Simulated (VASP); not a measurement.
Wanted: the native input for a VASP 6.6.1 run.

- Task: relaxation of cell and atoms
- Functional: PBE
- Potentials or basis: VASP PAW PBE potentials, release 64 (Be, B, H)
- Cutoff: 600 eV
- k mesh: 4 × 4 × 4
- Occupations: gaussian, width 0.1 eV
- Spin: no spin polarisation
- Dipole correction: no
- Further INCAR settings: ALGO = Normal; EDIFF = 1e-07; IBRION = 2; EDIFFG = -0.04; NSW = 90; ISIF = 3

The structure of Be2BH6 lies in POSCAR:

```
Be2BH6
1.0
    0.0000000000      3.3333617500      3.3333617500
    3.3333617500      0.0000000000      3.3333617500
    3.3333617500      3.3333617500      0.0000000000
Be B H
2 1 6
Direct
    0.2500000000      0.2500000000      0.2500000000
    0.7500000000      0.7500000000      0.7500000000
    0.0000000000      0.0000000000      0.0000000000
    0.7500000000      0.2500000000      0.2500000000
    0.2500000000      0.7500000000      0.7500000000
    0.2500000000      0.7500000000      0.2500000000
    0.7500000000      0.2500000000      0.7500000000
    0.2500000000      0.2500000000      0.7500000000
    0.7500000000      0.7500000000      0.2500000000
```

This cell differs from its parent crystal: atoms taken out.

One way to write it, as run:

INCAR

```
PREC = Accurate
ENCUT = 600
EDIFF = 1E-7
ISMEAR = 0
SIGMA = 0.1
LREAL = F
LASPH = T
NELM = 120
ALGO = Normal
ISIF = 3
LWAVE = F
LCHARG = F
GGA = PE
IBRION = 2
NSW = 90
EDIFFG = -0.04
GGA_COMPAT = F
NELMIN = 4
```

KPOINTS

```
Automatic mesh
0
Gamma
  4 4 4
```

Potentials or basis: VASP PAW PBE potentials, release 64 (Be, B, H).

The run is started by

```bash
$ cat potpaw_PBE.64/Be/POTCAR potpaw_PBE.64/B/POTCAR potpaw_PBE.64/H/POTCAR > POTCAR
$ mpirun -np 1 vasp_std > vasp.out
```

Results of the run:

- Relaxed volume: 4.86 Å³/atom
- Relaxed cell: a = 3.955 Å, b = 3.955 Å, c = 3.955 Å, α = 60.00°, β = 60.00°, γ = 60.00°
- Space group after relaxing (to 0.1 Å): Fm-3m (No. 225)
- Energy gained by relaxing: 326.4 meV/atom
- Ionic steps: 9
- Pressure after relaxing: 0.9 GPa
- Band gap on the k mesh: zero (an odd number of electrons rules out a gap without spin polarisation)

Caveat: the k points lie up to 0.49 Å⁻¹ apart in the final cell, too coarse for converged energies and pressures of a metal; the cell differs from its parent crystal (atoms taken out); the volume moved by over 15 % at a fixed basis, so the end points are rough; an odd number of electrons without spin polarisation forces a metal; a magnetic or distorted state may lie lower.

Wall time 71 s on 1 thread of AMD EPYC 7R43 64-Core Processor (Zen 3) (shared host), peak memory 0.21 GiB.
